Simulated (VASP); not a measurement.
A run of VASP 6.6.1 is set up as follows.

INCAR

```
PREC     = Accurate       # precision mode
ENCUT    = 500            # plane-wave cutoff, eV
EDIFF    = 1E-7           # SCF threshold, eV
ISMEAR   = 0              # smearing method
SIGMA    = 0.1            # smearing width, eV
LREAL    = F              # projectors in reciprocal space
LASPH    = T              # aspherical terms in the spheres
NELM     = 120            # most SCF steps
ALGO     = Normal         # electronic algorithm
ISIF     = 3              # what is computed and relaxed
LWAVE    = F              # write WAVECAR
LCHARG   = F              # write CHGCAR
GGA      = PE             # functional
IBRION   = 2              # ionic algorithm
NSW      = 90             # ionic steps
EDIFFG   = -0.04          # ionic threshold
GGA_COMPAT= F            
NELMIN   = 4
```

Contents of KPOINTS:

```
regular mesh
0
Gamma
  6 6 6
```

The input POSCAR:

```
Te3W
1.0
   -2.3447735098      2.3447735098      5.2376758920
    2.3447735098     -2.3447735098      5.2376758920
    2.3447735098      2.3447735098     -5.2376758920
Te W
3 1
Direct
    0.5000000000      0.5000000000      0.0000000000
    0.2500000000      0.7500000000      0.5000000000
    0.7500000000      0.2500000000      0.5000000000
    0.0000000000      0.0000000000      0.0000000000
```

Potentials or basis: VASP PAW PBE potentials, release 64 (Te, W_sv).

Command:

```console
$ cat potpaw_PBE.64/Te/POTCAR potpaw_PBE.64/W_sv/POTCAR > POTCAR
$ mpirun -np 1 vasp_std > vasp.out
```

Problem. Estimate the band gap on the k mesh.

Solution. Zero (bands 16 and 17 overlap by 1.50 eV).

Problem. Estimate the relaxed cell.

Solution. a = 5.061 Å, b = 5.061 Å, c = 5.061 Å, α = 120.07°, β = 120.07°, γ = 89.88°.

Problem. Predict the space group after relaxing (to 0.1 Å).

Solution. Fm-3m (No. 225).

Problem. Estimate the relaxed volume.

Solution. 22.90 Å³/atom.

Final structure:
```yaml
crystal:
  lattice:
    - [-2.52803, 2.52803, 3.58284]
    - [2.52803, -2.52803, 3.58284]
    - [2.52803, 2.52803, -3.58284]
  atoms:
    - { symbol: Te, position: [0.50000, 0.50000, 0.00000] }
    - { symbol: Te, position: [0.25000, 0.75000, 0.50000] }
    - { symbol: Te, position: [0.75000, 0.25000, 0.50000] }
    - { symbol: W, position: [0.00000, 0.00000, 0.00000] }
```

Caveat: the volume moved by over 15 % at a fixed basis, so the end points are rough; spin-orbit coupling is left out, which moves the levels of the heavy elements.

Time and hardware: the PBE cell relaxation behind this (4 atoms in its input) took 8.2 min on one MPI rank of Intel Xeon 6975P-C (Granite Rapids). The host was shared with other jobs.
